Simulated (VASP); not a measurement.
Write the native input for VASP 6.6.1 that does the following.

* Task: single point
* Functional: PBEsol
* Dispersion: D4
* Potentials or basis: VASP PAW PBE potentials, release 64 (O, Hg, Te)
* Cutoff: 600 eV
* k mesh: 4 × 4 × 4
* Occupations: fermi-dirac, width 0.02 eV
* Spin: no spin polarisation
* Dipole correction: no
* Further INCAR settings: ALGO = Normal; EDIFF = 1e-06; NBANDS = 26

The structure of Hg2TeO lies in POSCAR:

```
Hg2TeO
1.0
    4.2390460653      0.0000000000      0.0000000000
    0.0000000000      4.2390460653      0.0000000000
    0.0000000000      0.0000000000      5.6102395464
O Hg Te
1 2 1
Direct
    0.0000000000      0.0000000000      0.0000000000
    0.0000000000      0.5000000000      0.8265721723
    0.5000000000      0.0000000000      0.1734278277
    0.5000000000      0.5000000000      0.5000000000
```

One way to write it, as run:

INCAR

```
  PREC = Accurate
  ENCUT = 600
  EDIFF = 1E-6
  ISMEAR = -1
  SIGMA = 0.02
  LREAL = F
  LASPH = T
  NELM = 120
  ALGO = Normal
  ISIF = 2
  LWAVE = F
  LCHARG = F
  GGA = PS
  IVDW = 13
  NBANDS = 26
  GGA_COMPAT = F
```

KPOINTS

```
regular mesh
0
Gamma
  4 4 4
```

Potentials or basis: VASP PAW PBE potentials, release 64 (O, Hg, Te).

Command:

```bash
$ cat potpaw_PBE.64/O/POTCAR potpaw_PBE.64/Hg/POTCAR potpaw_PBE.64/Te/POTCAR > POTCAR
$ mpirun -np 1 vasp_std > vasp.out
```

Results of the run:

| Item | Value |
| --- | --- |
| Pressure | -2.0 GPa |
| Largest force | 0.067 eV/Å |
| Band gap on the k mesh | zero (filled and empty bands touch) |
| Dispersion energy per atom | -0.190 eV |

Caveat: the k points lie up to 0.37 Å⁻¹ apart; semilocal functionals underestimate gaps, and a narrow one can read as zero; the PAW data sets were made with another functional, which shifts forces and pressure a little; spin-orbit coupling is left out, which moves the levels of the heavy elements.

Run time: 51 s on 1 thread of Intel Xeon 8481C, with other jobs on the host, peak memory 0.27 GiB.
